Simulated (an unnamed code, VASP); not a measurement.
Hf3AlN4 in VASP and in the unnamed code

```xyz
8
Lattice="3.1685 0.0000 0.0000 0.0000 3.1685 0.0000 0.0000 0.0000 8.8885" Properties=species:S:1:pos:R:3 pbc="T T T"
Hf    1.5842    1.5842    2.2240
Hf    0.0000    0.0000    4.4442
Hf    1.5842    1.5842    6.6645
Al    0.0000    0.0000    0.0000
N     0.0000    0.0000    2.0150
N     1.5842    1.5842    4.4442
N     0.0000    0.0000    6.8734
N     1.5842    1.5842    0.0000
```

Alike in both runs: functional PBE; k mesh 6 × 6 × 2; occupations gaussian, width 0.1 eV; no spin polarisation.

The unnamed code relaxed the structure, and its values are those at the end. VASP's run is a single point on that final structure, the one shown.

```csv
,VASP,unnamed code
version,VASP 6.6.1,unnamed code
potentials or method,"VASP PAW PBE potentials, release 64 (Hf_pv, Al, N)","scalar-relativistic, plane waves, PAW"
plane-wave cutoff (eV),520,420
valence electrons in the cell,53,101
```

The unnamed code gave:

* gap on the k mesh at the Fermi level (eV): none
* pressure (GPa): 0.0
* rms of the force components (eV/Å): 0.000

Problem. Which values does VASP return?

Solution. gap on the k mesh at the Fermi level (eV): none; pressure (GPa): -1.9; rms of the force components (eV/Å): 0.023.

A gap of «none» marks a metal or a gap that the smearing closes. With one functional, cell and mesh, what is left measures potentials, basis and numerics. VASP's potentials hold 53 valence electrons a cell and the unnamed code's 101, so a difference there can come from the potentials and not from the codes.

Neither program's run includes spin-orbit coupling.

Time and hardware:

- unnamed code: 181 s of wall time on 1 thread of an Intel Xeon at 2.5 GHz (Skylake/Cascade Lake), started by `dft run input.yaml --threads 1 --pin off --max-ram 2560MiB --backend cpu --events-out ev --progress --plain --runs-dir out`.

Each run was timed once on a host shared with other jobs, which can slow it. The unnamed code's time covers its whole relaxation, of 10 steps. The unnamed code was a development build.
